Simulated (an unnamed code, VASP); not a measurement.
**SnSeO in VASP and in the unnamed code**

INCAR

```
ALGO = Normal
DIPOL = 0.5 0.5 0.307
EDIFF = 1E-6
ENCUT = 520
GGA = PE
IDIPOL = 3
ISIF = 2
ISMEAR = -1
LASPH = True
LCHARG = True
LDIPOL = True
LELF = True
LREAL = False
LVACPOTAV = True
LVHAR = True
LWAVE = False
NBANDS = 20
NELM = 80
PREC = Accurate
SIGMA = 0.02
```

File KPOINTS:

```
k-points
0
Gamma
  12 12 1
```

The input POSCAR:

```
SnSeO
1.0
    3.5168856236      0.0000000000      0.0000000000
   -1.7584428118      3.0457122923      0.0000000000
    0.0000000000      0.0000000000     29.2993396888
Sn O Se
1 1 1
Direct
    0.0000000000      0.0000000000      0.3157927728
    0.3333333333      0.6666666667      0.3461964995
    0.6666666667      0.3333333333      0.2595332019
```

Input for the unnamed code:

```yaml
crystal:
  lattice:
    - [3.5168856236, 0.0, 0.0]
    - [-1.7584428118, 3.0457122923, 0.0]
    - [0.0, 0.0, 29.2993396888]
  atoms:
    - { symbol: Sn, position: [0.0, 0.0, 0.3157927728] }
    - { symbol: O, position: [0.3333333333, 0.6666666667, 0.3461964995] }
    - { symbol: Se, position: [0.6666666667, 0.3333333333, 0.2595332019] }
  periodic: [true, true, false]
kpoints:
  mp_grid: { grid: [12, 12, 1] }
  band_path:
    path: [[0.0, 0.0, 0.0], [0.5, 0.0, 0.0], [0.3333333333, 0.3333333333, 0.0]]
    npoints: 1
hamiltonian:
  xc: pbe
scf:
  occupations: { method: fermi_dirac, width: 0.02 }
  n_extra_bands: 4
output:
  forces: true
  stress: true
  eigenvalues: true
```

Alike in both runs: task single point; functional PBE; k mesh 12 × 12 × 1; occupations fermi-dirac, width 0.02 eV; no spin polarisation.

|  | VASP | unnamed code |
| --- | --- | --- |
| version | VASP 6.6.1 | unnamed code |
| potentials or method | VASP PAW PBE potentials, release 64 (Sn_d, O, Se) | plane waves, PAW |
| plane-wave cutoff (eV) | 520 | 420 |
| valence electrons in the cell | 26 | 36 |

|  | VASP | unnamed code | unnamed code less VASP |
| --- | --- | --- | --- |
| rms of the force components (eV/Å) | 0.216 | 0.208 | -0.0077 |

Atom by atom the forces differ by 0.016 eV/Å (rms over components). With one functional, cell and mesh, what is left measures potentials, basis and numerics. VASP's potentials hold 26 valence electrons a cell and the unnamed code's 36, so a difference there can come from the potentials and not from the codes.

Time and hardware:

- unnamed code: 9.1 s of wall time on 2 threads of an Arm Neoverse V2, started by `dft run input.yaml --threads 2 --pin off --max-ram 2764MiB --backend cpu --events-out ev --progress --plain --runs-dir out`.

Each time is that of a single run on a shared host, so it is rough. A time includes anything else that the run computed. The unnamed code was a development build.
